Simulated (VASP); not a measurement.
# Sr2PbSe3 (P1) in VASP: single point with PBEsol

Aim: the single point of Sr2PbSe3 with PBEsol.

All numbers are computed with VASP 6.6.1; they aren't measurements. Logs are shortened: lines on timing, memory, paths and dates and some standing lists are left out, and cuts for length are marked.

### Step 1. The cell of the first run

The typed cell holds 6 atoms: a = 4.362 Å, b = 4.362 Å, c = 9.764 Å, α = 77.10°, β = 102.90°, γ = 90.00°.

### Step 2. Single point, PBEsol

Contents of INCAR:

```
SYSTEM = Sr2PbSe3
PREC = Accurate
ENCUT = 520
EDIFF = 1E-7
ISMEAR = -1
SIGMA = 0.05
LREAL = .FALSE.
LASPH = .TRUE.
NELM = 80
ALGO = Normal
ISIF = 2
LWAVE = .FALSE.
LCHARG = .TRUE.
GGA = PS
LELF = .TRUE.
LVHAR = .TRUE.
NBANDS = 35
```

Contents of KPOINTS:

```
regular mesh
0
G
  4 4 2
  0 0 0
```

Contents of POSCAR:

```
Sr2PbSe3
1.0
    4.3325677279      0.0305809444     -0.5064379009
    0.0281459226      4.3330845209      0.5000783667
   -1.0753543625      1.0877100371      9.6431500554
Sr Pb Se
2 1 3
Direct
    0.1756507944      0.5034090892      0.6691288771
    0.5053888930      0.1736220287      0.3295703015
   -0.1605729287     -0.1613752935     -0.0006486795
    0.3414719792      0.3382580703     -0.0006511618
    0.0067169437      0.6722381264      0.3323800365
    0.6742271577      0.0047880894      0.6663053327
```

Potentials or basis: VASP PAW PBE potentials, release 64 (Sr_sv, Pb_d, Se).

On the command line:

```bash
> cat potpaw_PBE.64/Sr_sv/POTCAR potpaw_PBE.64/Pb_d/POTCAR potpaw_PBE.64/Se/POTCAR > POTCAR
> mpirun -np 1 vasp_std > vasp.out
```

OUTCAR:

```text
SYSTEM = Sr2PbSe3
   PREC = Accurate
   ENCUT = 520
   EDIFF = 1E-7
   ISMEAR = -1
   LREAL = .FALSE.
   LASPH = .TRUE.
   NELM = 80
   ISIF = 2
   GGA = PS

 ion  position               nearest neighbor table
   1  0.176  0.503  0.669-   4 3.06   6 3.08   6 3.08   6 3.08   6 3.08   5 3.12   3 4.34   3 4.34
                             3 4.35   3 4.35   2 4.40   2 4.41   2 4.41   2 4.41
   2  0.505  0.174  0.330-   4 3.06   5 3.08   5 3.08   5 3.08   5 3.08   6 3.12   3 4.34   3 4.34
                             3 4.35   3 4.35   1 4.40   1 4.41   1 4.41   1 4.41
   3  0.839  0.839  0.999-   4 3.08   4 3.08   5 3.09   6 3.09   4 3.09   4 3.09   1 4.34   1 4.34
                             2 4.34   2 4.34   2 4.35   2 4.35   1 4.35   1 4.35
   4  0.341  0.338  0.999-   1 3.06   2 3.06   3 3.08   3 3.08   3 3.09   3 3.09
   5  0.007  0.672  0.332-   2 3.08   2 3.08   2 3.08   2 3.08   3 3.09   1 3.12
   6  0.674  0.005  0.666-   1 3.08   1 3.08   1 3.08   1 3.08   3 3.09   2 3.12

  LATTYP: Found a triclinic cell.
 ALAT       =    11.5489745029
 B/A-ratio  =     0.3776903939
 C/A-ratio  =     0.3777108955
 COS(alpha) =     0.0000628192
 COS(beta)  =     0.1889752415
 COS(gamma) =     0.5663996666

  Lattice vectors:

 A1 = (  -3.2853592880,  -5.4513755024,  -9.6367905212)
 A2 = (  -0.0281459226,  -4.3330845209,  -0.5000783667)
 A3 = (  -4.3325677279,  -0.0305809444,   0.5064379009)

Analysis of symmetry for initial positions (statically):
=====================================================================
 Subroutine PRICEL returns:
 Original cell was already a primitive cell.

 Routine SETGRP: Setting up the symmetry group for a
 triclinic supercell.

 Subroutine GETGRP returns: Found  1 space group operations
 (whereof  1 operations were pure point group operations)
 out of a pool of  2 trial point group operations.

The static configuration has the point symmetry C_1 .

Analysis of symmetry for dynamics (positions and initial velocities):
=====================================================================
 Subroutine PRICEL returns:
 Original cell was already a primitive cell.

 Routine SETGRP: Setting up the symmetry group for a
 triclinic supercell.

 Subroutine GETGRP returns: Found  1 space group operations
 (whereof  1 operations were pure point group operations)
 out of a pool of  2 trial point group operations.

The dynamic configuration has the point symmetry C_1 .

 Subroutine INISYM returns: Found  1 space group operations
 (whereof  1 operations are pure point group operations),
 and found     1 'primitive' translations
[... 122 lines left out ...]
   EDIFFG = 0.1E-05   stopping-criterion for IOM
   NSW    =      0    number of steps for IOM
   IBRION =     -1    ionic relax: 0-MD 1-quasi-New 2-CG
   NFREE  =      0    steps in history (QN), initial steepest desc. (CG)
   ISIF   =      2    stress and relaxation
   ISYM   =      2    0-nonsym 1-usesym 2-fastsym
   POTIM  = 0.5000    time-step for ionic-motion
   TEBEG  =    0.0;   TEEND  =   0.0 temperature during run
   PSTRESS=    0.0 pullay stress
   NELECT =      52.0000    total number of electrons
   NUPDOWN=      -1.0000    fix difference up-down
   EMIN   =  10.00;   EMAX   =-10.00  energy-range for DOS
   EFERMI =   0.00;   METHOD = LEGACY
   ISMEAR =    -1;   SIGMA  =   0.05  broadening in eV -4-tet -1-fermi 0-gaus
   EFERMI_NEDOS =   21; number of points for ismear=-14 and -15
   IALGO  =     38    algorithm
   IMIX   =      4    mixing-type and parameters
     AMIX     =   0.40;   BMIX     =  1.00
     AMIX_MAG =   1.60;   BMIX_MAG =  1.00
  volume/ion in A,a.u.               =      29.38       198.26
  Fermi-wavevector in a.u.,A,eV,Ry     =   1.089791  2.059407 16.158895  1.187645
  Thomas-Fermi vector in A             =   2.226002
   LORBIT       =      0    0 simple, 1 ext, 2 COOP (PROOUT), +10 PAW based schemes
   GGA     = PS    functional components
   LHFCALC =     F    Hartree Fock is set to
   AEXX    =    0.0000 exact exchange contribution
   IVDW    =     0    specifies the selected vdW correction
   LEPSILON=     F    determine dielectric tensor
   LRPA    =     F    only Hartree local field effects (RPA)
 non-spin polarized calculation
  energy-cutoff  :      520.00
  volume of cell :      176.28
 maximum number of plane-waves:      4772
   NGX = 17   NGY = 17   NGZ = 37

 number of electron      51.9999999 magnetization

 Free energy of the ion-electron system (eV)
  ---------------------------------------------------
  ext. energy  EPLUGINS =         0.00000000
  ---------------------------------------------------
  free energy    TOTEN  =       -28.55166689 eV

  energy without entropy =      -28.55166456  energy(sigma->0) =      -28.55166573

 E-fermi :   3.4705     XC(G=0):  -9.2743

 val. band max:        2.8790901808   @ k =   0.5000  -0.0000   0.5000
 cond. band min:       4.0620635854   @ k =  -0.0000   0.5000   0.0000
 fundamental gap:      1.1829734045
 Fermi energy:         3.4704530743

 k-point     1 :       0.0000    0.0000    0.0000
  band No.  band energies     occupation
      1     -31.3621      2.00000
      2     -31.3540      2.00000
      3     -13.5726      2.00000
      4     -13.4649      2.00000
      5     -13.4487      2.00000
      6     -13.4415      2.00000
[... 749 lines left out ...]
     34       8.8544      0.00000
     35       9.1707      0.00000

------------------------ aborting loop because EDIFF is reached ----------------------------------------

  FORCE on cell =-STRESS in cart. coord.  units (eV):
  Direction    XX          YY          ZZ          XY          YZ          ZX
  --------------------------------------------------------------------------------------
  -------------------------------------------------------------------------------------
  Total        0.1666614      0.1684838      0.1660848     -0.0022046      0.0069332     -0.0052558
  in kB        1.5147738      1.5313381      1.5095339     -0.0200378      0.0630151     -0.0477693
  external PRESSURE =       1.5185486 kB  Pullay stress =       0.0000000 kB

 VOLUME and BASIS-vectors are now :
 -----------------------------------------------------------------------------
  energy-cutoff  :      520.00
  volume of cell :      176.28
      direct lattice vectors                 reciprocal lattice vectors
     4.332567728  0.030580944 -0.506437901     0.233952522 -0.004590349  0.026606952
     0.028145923  4.333084521  0.500078367    -0.004797848  0.233920507 -0.026920360
    -1.075354362  1.087710037  9.643150055     0.012535502 -0.012371820  0.106493942

 POSITION                                       TOTAL-FORCE (eV/Angst)
 -----------------------------------------------------------------------------------
      0.05564      2.91450      6.61530         0.000287     -0.000729     -0.001975
      1.84011      1.12625      3.00897        -0.000640      0.000215      0.001805
      2.58582      4.74651      9.63116         0.001195      0.000290     -0.000357
      0.41432      2.56315      9.63309        -0.000733      0.000112      0.000169
     -0.30940      3.27460      3.53796        -0.002651      0.002739     -0.009450
      2.20476      0.76611      6.08622         0.002542     -0.002626      0.009808
 -----------------------------------------------------------------------------------
    total drift:                                0.000385      0.000365     -0.000188

  FREE ENERGIE OF THE ION-ELECTRON SYSTEM (eV)
  ---------------------------------------------------
  free  energy   TOTEN  =       -28.5516668875 eV

  energy  without entropy=      -28.5516645643  energy(sigma->0) =      -28.55166573
```

stdout:

```text
POSCAR found type information on POSCAR SrPbSe
 POSCAR found :  3 types and       6 ions
 scaLAPACK will be used
 -----------------------------------------------------------------------------
|                                                                             |
|                                                                             |
|     You enforced a specific xc type in the INCAR file but a different       |
[... 45 lines left out ...]
|                                                                             |
 -----------------------------------------------------------------------------

 POSCAR, INCAR and KPOINTS ok, starting setup
 FFT: planning ... GRIDC
 FFT: planning ... GRID_SOFT
 FFT: planning ... GRID
 WAVECAR not read
 entering main loop
```

Run time: 68 s. Hardware: 1 thread of Intel Xeon 6975P-C (Granite Rapids), shared host; peak memory 0.34 GiB.

What came out:

```
Free energy            : -28.5517 eV
Pressure               : 0.2 GPa
Largest force          : 0.010 eV/Å
Band gap on the k mesh : 1.18 eV
```

Forces on the atoms (eV/Å):
```
Sr   0.000 -0.001 -0.002
Sr  -0.001  0.000  0.002
Pb   0.001  0.000  0.000
Se  -0.001  0.000  0.000
Se  -0.003  0.003 -0.009
Se   0.003 -0.003  0.010
```

Levels at points of the mesh, in eV from the valence-band top:
```csv
k point,band 23,band 24,band 25,band 26,band 27,band 28,band 29,band 30
"(0.00, 0.00, 0.00)",-0.96,-0.73,-0.55,-0.55,1.90,2.61,3.22,3.93
"(0.50, 0.00, 0.00)",-1.61,-1.23,-1.00,0.00,1.18,2.26,2.67,4.70
"(0.00, 0.50, 0.00)",-1.61,-1.23,-1.00,0.00,1.18,2.26,2.67,4.70
"(0.50, 0.50, 0.00)",-1.54,-1.46,-1.25,-0.92,2.09,2.87,3.60,3.84
"(0.00, 0.00, 0.50)",-0.90,-0.79,-0.66,-0.66,1.84,2.76,3.04,4.09
"(0.50, 0.00, 0.50)",-1.61,-1.22,-1.00,0.00,1.18,2.26,2.67,4.70
"(0.00, 0.50, 0.50)",-1.61,-1.22,-1.00,0.00,1.18,2.26,2.67,4.70
"(0.50, 0.50, 0.50)",-1.54,-1.46,-1.25,-0.92,2.09,2.87,3.60,3.84
```

Caveat: the PAW data sets were made with another functional, which shifts forces and pressure a little; spin-orbit coupling is left out, which moves the levels of the heavy elements.
